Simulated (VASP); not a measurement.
# TiS2 (P-3m1) in VASP: single point with HSE06

Aim: the single point of TiS2 with HSE06.

All numbers are computed with VASP 6.6.1; they aren't measurements. Logs are shortened: lines on timing, memory, paths and dates and some standing lists are left out, and cuts for length are marked.

**1. The cell of the first run**

It takes space group P-3m1 (No. 164, trigonal). The conventional cell has a = 3.411 Å, b = 3.411 Å, c = 5.739 Å, α = 90.00°, β = 90.00°, γ = 120.00°. Within 3.2 Å of Ti (site symmetry -3m) lie 6 S at 2.42 Å. S (site symmetry 3m) has 3 Ti at 2.42 Å within 3.2 Å.

**2. Single point, HSE06**

File POSCAR:

```
TiS2
1.0
    3.4106013999      0.0000000000      0.0000000000
   -1.7053007000      2.9536674545      0.0000000000
    0.0000000000      0.0000000000      5.7387197657
Ti S
1 2
Direct
    0.0000000000      0.0000000000      0.0000000000
    0.3333333333      0.6666666667      0.2449123526
    0.6666666667      0.3333333333      0.7550876474
```

File INCAR.step1:

```
SYSTEM = TiS2
  ALGO = Normal
  EDIFF = 1E-5
  ENCUT = 400
  GGA = PE
  GGA_COMPAT = .FALSE.
  ISIF = 2
  ISMEAR = -1
  LASPH = .TRUE.
  LCHARG = .FALSE.
  LREAL = .FALSE.
  LWAVE = .TRUE.
  NBANDS = 19
  NELM = 120
  PREC = Accurate
  SIGMA = 0.02
```

File INCAR.step2:

```
SYSTEM = TiS2
  ALGO = Normal
  EDIFF = 1E-6
  ENCUT = 400
  GGA = PE
  GGA_COMPAT = .FALSE.
  HFSCREEN = 0.2079
  ISIF = 2
  ISMEAR = -1
  ISTART = 1
  LASPH = .TRUE.
  LCHARG = .FALSE.
  LHFCALC = .TRUE.
  LREAL = .FALSE.
  LWAVE = .FALSE.
  NBANDS = 19
  NELM = 120
  PREC = Accurate
  PRECFOCK = Normal
  SIGMA = 0.02
```

File KPOINTS:

```
k-points
0
G
  6 6 4
  0 0 0
```

Potentials or basis: VASP PAW PBE potentials, release 64 (Ti_sv, S).

On the command line:

```console
$ cat potpaw_PBE.64/Ti_sv/POTCAR potpaw_PBE.64/S/POTCAR > POTCAR
$ cp INCAR.step1 INCAR
$ mpirun -np 1 vasp_std > vasp.out
$ cp INCAR.step2 INCAR
$ mpirun -np 1 vasp_std > vasp.out
```

OUTCAR:

```text
SYSTEM = TiS2
   EDIFF = 1E-6
   ENCUT = 400
   GGA = PE
   HFSCREEN = 0.2079
   ISIF = 2
   ISMEAR = -1
   ISTART = 1
   LASPH = .TRUE.
   LHFCALC = .TRUE.
   LREAL = .FALSE.
   NELM = 120
   PREC = Accurate
   PRECFOCK = Normal

 ion  position               nearest neighbor table
   1  0.000  0.000  0.000-   2 2.42   3 2.42   3 2.42   2 2.42   3 2.42   2 2.42
   2  0.333  0.667  0.245-   1 2.42   1 2.42   1 2.42
   3  0.667  0.333  0.755-   1 2.42   1 2.42   1 2.42

  LATTYP: Found a hexagonal cell.
 ALAT       =     3.4106013999
 C/A-ratio  =     1.6826122706

  Lattice vectors:

 A1 = (   3.4106013999,   0.0000000000,   0.0000000000)
 A2 = (  -1.7053007000,   2.9536674545,   0.0000000000)
 A3 = (   0.0000000000,   0.0000000000,   5.7387197657)

Analysis of symmetry for initial positions (statically):
=====================================================================
 Subroutine PRICEL returns:
 Original cell was already a primitive cell.

 Routine SETGRP: Setting up the symmetry group for a
 hexagonal supercell.

 Subroutine GETGRP returns: Found 12 space group operations
 (whereof 12 operations were pure point group operations)
 out of a pool of 24 trial point group operations.

The static configuration has the point symmetry D_3d.

Analysis of symmetry for dynamics (positions and initial velocities):
=====================================================================
 Subroutine PRICEL returns:
 Original cell was already a primitive cell.

 Routine SETGRP: Setting up the symmetry group for a
 hexagonal supercell.

 Subroutine GETGRP returns: Found 12 space group operations
 (whereof 12 operations were pure point group operations)
 out of a pool of 24 trial point group operations.

The dynamic configuration has the point symmetry D_3d.

 Subroutine INISYM returns: Found 12 space group operations
 (whereof 12 operations are pure point group operations),
 and found     1 'primitive' translations

----------------------------------------------------------------------------------------

                                     Primitive cell

  volume of cell :      57.8106

  direct lattice vectors                    reciprocal lattice vectors
     3.410601400  0.000000000  0.000000000     0.293203422  0.169281074  0.000000000
    -1.705300700  2.953667455  0.000000000     0.000000000  0.338562149  0.000000000
     0.000000000  0.000000000  5.738719766     0.000000000  0.000000000  0.174254893

  length of vectors
     3.410601400  3.410601400  5.738719766     0.338562149  0.338562149  0.174254893

  position of ions in fractional coordinates (direct lattice)
     0.000000000  0.000000000  0.000000000
     0.333333333  0.666666667  0.244912353
     0.666666667  0.333333333  0.755087647

  ion indices of the primitive-cell ions
   primitive index   ion index
                 1           1
                 2           2
                 3           3

----------------------------------------------------------------------------------------

 KPOINTS: k-points

Automatic generation of k-mesh.
 Grid dimensions read from file:
 generate k-points for:    6    6    4

 Generating k-lattice:

  Cartesian coordinates                     Fractional coordinates (reciprocal lattice)
     0.048867237  0.028213512  0.000000000     0.166666667  0.000000000  0.000000000
     0.000000000  0.056427025  0.000000000     0.000000000  0.166666667  0.000000000
     0.000000000  0.000000000  0.043563723     0.000000000  0.000000000  0.250000000

  Length of vectors
     0.056427025  0.056427025  0.043563723

  Shift w.r.t. Gamma in fractional coordinates (k-lattice)
     0.000000000  0.000000000  0.000000000

 Subroutine IBZKPT returns following result:
 ===========================================

 Found     24 irreducible k-points:

 Following reciprocal coordinates:
            Coordinates               Weight
  0.000000  0.000000  0.000000      1.000000
  0.166667  0.000000  0.000000      6.000000
  0.333333  0.000000  0.000000      6.000000
  0.500000  0.000000  0.000000      3.000000
  0.166667  0.166667  0.000000      6.000000
  0.333333  0.166667  0.000000     12.000000
[... 16 lines left out ...]
  0.333333  0.166667  0.500000     12.000000
  0.333333  0.333333  0.500000      2.000000
   k-points           NKPTS =     24   k-points in BZ     NKDIM =    144   number of bands    NBANDS=     19
   number of dos      NEDOS =    301   number of ions     NIONS =      3
   total plane-waves  NPLWV =  23040
   dimension x,y,z NGX =    24 NGY =   24 NGZ =   40
   dimension x,y,z NGXF=    48 NGYF=   48 NGZF=   80
   ions per type =               1   2
   NGX,Y,Z   is equivalent  to a cutoff of  11.70, 11.70, 11.59 a.u.
   NGXF,Y,Z  is equivalent  to a cutoff of  23.40, 23.40, 23.18 a.u.
 SYSTEM =  TiS2
   PREC   = accura    normal or accurate (medium, high low for compatibility)
   ISTART =      1    job   : 0-new  1-cont  2-samecut
   ICHARG =      0    charge: 1-file 2-atom 10-const
   ISPIN  =      1    spin polarized calculation?
   LNONCOLLINEAR =      F non collinear calculations
   LSORBIT =      F    spin-orbit coupling
   LASPH  =      T    aspherical Exc in radial PAW
   ENCUT  =  400.0 eV  29.40 Ry    5.42 a.u.   5.56  5.56  9.36*2*pi/ulx,y,z
   NELM   =    120;   NELMIN=  2; NELMDL=  0     # of ELM steps
   EDIFF  = 0.1E-05   stopping-criterion for ELM
   LREAL  =      F    real-space projection
   EDIFFG = 0.1E-04   stopping-criterion for IOM
   NSW    =      0    number of steps for IOM
   IBRION =     -1    ionic relax: 0-MD 1-quasi-New 2-CG
   NFREE  =      0    steps in history (QN), initial steepest desc. (CG)
   ISIF   =      2    stress and relaxation
   ISYM   =      3    0-nonsym 1-usesym 2-fastsym
   POTIM  = 0.5000    time-step for ionic-motion
   TEBEG  =    0.0;   TEEND  =   0.0 temperature during run
   PSTRESS=    0.0 pullay stress
   NELECT =      24.0000    total number of electrons
   NUPDOWN=      -1.0000    fix difference up-down
   EMIN   =  10.00;   EMAX   =-10.00  energy-range for DOS
   EFERMI =   0.00;   METHOD = LEGACY
   ISMEAR =    -1;   SIGMA  =   0.02  broadening in eV -4-tet -1-fermi 0-gaus
   EFERMI_NEDOS =   21; number of points for ismear=-14 and -15
   IALGO  =     38    algorithm
   IMIX   =      1    mixing-type and parameters
     AMIX     =   0.40;   BMIX     =  1.00
     AMIX_MAG =   1.60;   BMIX_MAG =  1.00
  volume/ion in A,a.u.               =      19.27       130.04
  Fermi-wavevector in a.u.,A,eV,Ry     =   1.221264  2.307853 20.292880  1.491485
  Thomas-Fermi vector in A             =   2.356452
   LORBIT       =      0    0 simple, 1 ext, 2 COOP (PROOUT), +10 PAW based schemes
   GGA     = PE    functional components
   LHFCALC =     T    Hartree Fock is set to
   PRECFOCK=normal    Normal, Fast or Accurate (Low or Medium for compatibility)
   ENCUT4O =  -1.0   cutoff for four orbital integrals eV
   NKREDX  =     1    reduce k-point grid by
   NKREDY  =     1    reduce k-point grid by
   NKREDZ  =     1    reduce k-point grid by
   AEXX    =    0.2500 exact exchange contribution
   HFSCREEN=    0.2079 screening length (either q_TF or 0.3 A-1)
   HFSCREENC=   0.2079 screening length for correlation (either q_TF or 0.3 A-1)
   ENCUTFOCK=  -1.0 apply spherical cutoff to Coloumb kernel
   IVDW    =     0    specifies the selected vdW correction
   LEPSILON=     F    determine dielectric tensor
   LRPA    =     F    only Hartree local field effects (RPA)
 non-spin polarized calculation
  energy-cutoff  :      400.00
  volume of cell :       57.81
 maximum number of plane-waves:      1074
 NGX is ok and might be reduce to    24

 number of electron      24.0000001 magnetization

 Free energy of the ion-electron system (eV)
  ---------------------------------------------------
  ext. energy  EPLUGINS =         0.00000000
  ---------------------------------------------------
  free energy    TOTEN  =       -24.20648430 eV

  energy without entropy =      -24.20648430  energy(sigma->0) =      -24.20648430

 E-fermi :   5.3197     XC(G=0):  -8.3140

 val. band max:        5.0231101718   @ k =   0.0000   0.0000   0.0000
 cond. band min:       5.6239199190   @ k =   0.5000   0.0000   0.5000
 fundamental gap:      0.6008097472
 Fermi energy:         5.3197088958

 k-point     1 :       0.0000    0.0000    0.0000
  band No.  band energies     occupation
      1     -57.5969      2.00000
      2     -32.1826      2.00000
      3     -32.1137      2.00000
      4     -32.1137      2.00000
      5     -10.3483      2.00000
      6      -8.4766      2.00000
[... 11 lines left out ...]
     18      11.8761      0.00000
     19      12.8037      0.00000

 k-point     2 :       0.1667    0.0000    0.0000
  band No.  band energies     occupation
      1     -57.5937      2.00000
      2     -32.1760      2.00000
      3     -32.1516      2.00000
      4     -32.1226      2.00000
      5      -9.9936      2.00000
      6      -8.4099      2.00000
[... 11 lines left out ...]
     18      13.2791      0.00000
     19      14.0055      0.00000

 k-point     3 :       0.3333    0.0000    0.0000
  band No.  band energies     occupation
      1     -57.5867      2.00000
      2     -32.2269      2.00000
      3     -32.1626      2.00000
      4     -32.1402      2.00000
      5      -9.1319      2.00000
      6      -8.2965      2.00000
[... 11 lines left out ...]
     18      13.1165      0.00000
     19      13.8113      0.00000

 k-point     4 :       0.5000    0.0000    0.0000
  band No.  band energies     occupation
      1     -57.5830      2.00000
      2     -32.2642      2.00000
      3     -32.1560      2.00000
      4     -32.1489      2.00000
      5      -8.4672      2.00000
      6      -8.3673      2.00000
[... 407 lines left out ...]
     18      14.2959      0.00000
     19      14.6374      0.00000

 k-point    23 :       0.3333    0.1667    0.5000
  band No.  band energies     occupation
      1     -57.5831      2.00000
      2     -32.2447      2.00000
      3     -32.1686      2.00000
      4     -32.1560      2.00000
      5      -8.5126      2.00000
      6      -8.3196      2.00000
[... 11 lines left out ...]
     18      12.7850      0.00000
     19      13.6578      0.00000

 k-point    24 :       0.3333    0.3333    0.5000
  band No.  band energies     occupation
      1     -57.5814      2.00000
      2     -32.2181      2.00000
      3     -32.2181      2.00000
      4     -32.1531      2.00000
      5      -8.2532      2.00000
      6      -8.2532      2.00000
[... 11 lines left out ...]
     18      13.7904      0.00000
     19      13.7904      0.00000

------------------------ aborting loop because EDIFF is reached ----------------------------------------

  FORCE on cell =-STRESS in cart. coord.  units (eV):
  Direction    XX          YY          ZZ          XY          YZ          ZX
  --------------------------------------------------------------------------------------
  -------------------------------------------------------------------------------------
  Total       -0.1946339     -0.1946339     -0.0229558      0.0000000     -0.0000000     -0.0000000
  in kB       -5.3941308     -5.3941308     -0.6362020      0.0000000     -0.0000000     -0.0000000
  external PRESSURE =      -3.8081545 kB  Pullay stress =       0.0000000 kB

 VOLUME and BASIS-vectors are now :
 -----------------------------------------------------------------------------
  energy-cutoff  :      400.00
  volume of cell :       57.81
      direct lattice vectors                 reciprocal lattice vectors
     3.410601400  0.000000000  0.000000000     0.293203422  0.169281074  0.000000000
    -1.705300700  2.953667455  0.000000000     0.000000000  0.338562149  0.000000000
     0.000000000  0.000000000  5.738719766     0.000000000  0.000000000  0.174254893

 POSITION                                       TOTAL-FORCE (eV/Angst)
 -----------------------------------------------------------------------------------
      0.00000      0.00000      0.00000        -0.000000      0.000000      0.000000
     -0.00000      1.96911      1.40548         0.000000      0.000000     -0.235312
      1.70530      0.98456      4.33324         0.000000     -0.000000      0.235312
 -----------------------------------------------------------------------------------
    total drift:                                0.000000      0.000000      0.000006

  FREE ENERGIE OF THE ION-ELECTRON SYSTEM (eV)
  ---------------------------------------------------
  free  energy   TOTEN  =       -24.2064843028 eV

  energy  without entropy=      -24.2064842962  energy(sigma->0) =      -24.20648430
```

It took 52 min on 1 thread of Oxide Virtual Turin-like, shared host; peak memory 0.25 GiB.

Results:

| Quantity | Value |
| --- | --- |
| Free energy | -24.2065 eV |
| Pressure | -0.4 GPa |
| Largest force | 0.235 eV/Å |
| Band gap on the k mesh | 0.60 eV (least direct gap 1.15 eV) |

Forces on the atoms (eV/Å):
```
Ti   0.000  0.000  0.000
S    0.000  0.000 -0.235
S    0.000  0.000  0.235
```

Levels at points of the mesh, in eV from the valence-band top:
```tsv
k point	band 9	band 10	band 11	band 12	band 13	band 14	band 15	band 16
(0.00, 0.00, 0.00)	-3.38	-0.19	0.00	0.00	1.15	1.15	1.77	4.28
(0.50, 0.00, 0.00)	-3.34	-3.21	-2.98	-1.90	0.85	2.42	2.91	4.51
(0.00, 0.00, 0.50)	-3.34	-2.66	-0.16	-0.16	1.13	1.13	2.38	4.57
(0.50, 0.00, 0.50)	-3.38	-3.28	-1.60	-1.59	0.60	2.40	2.87	4.21
```

Caveat: the PAW data sets were made with another functional, which shifts forces and pressure a little; this functional lacks dispersion, which binds layers or chains, so the pressure and a relaxed spacing across them are unreliable.
